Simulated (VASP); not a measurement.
Crystal: BaS.

```
Ba S
1.0
     3.71990    0.00000    0.00000
     0.00000    3.71990    0.00000
     0.00000    0.00000    3.71990
Ba S
1 1
Direct
  0.00000 0.00000 0.00000
  0.50000 0.50000 0.50000
```

This cell differs from its parent crystal: strain -3.0%.

Base run:

```yaml
Program: VASP 6.6.1
Functional: r2SCAN
Potentials_or_basis: VASP PAW PBE potentials, release 64 (Ba_sv, S)
Cutoff: 520 eV
k_mesh: 6 × 6 × 6
Occupations: gaussian, width 0.01 eV
Spin: no spin polarisation
```

Its results: band gap on the k mesh 1.65 eV (least direct gap 1.69 eV); pressure 6.9 GPa.

Problem. The run is repeated on the same cell with these changes: functional from r2SCAN to PBE; occupations from gaussian, width 0.01 eV to fermi-dirac, width 0.02 eV. What comes out?

Solution. Band gap on the k mesh 1.27 eV (least direct gap 1.32 eV); pressure 6.7 GPa.

Caveats: the cell stands under pressure; the structure was generated, so it needn't be the stable form of BaS; spin-orbit coupling is left out, which moves the levels of the heavy elements; the PAW data sets were made with another functional, which shifts forces and pressure a little (at least some runs).

A k mesh can miss the band edges.

Wall time of the runs with 2 atoms in the input: PBE single point, 7.2 s; r2SCAN single point, 30 s. They ran on one MPI rank of Intel Xeon Platinum 8488C (Sapphire Rapids). Launch command: `mpirun -np 1 vasp_std > vasp.out`. Each time covers all that its run computed. The hosts were shared with other jobs, which can slow a run.
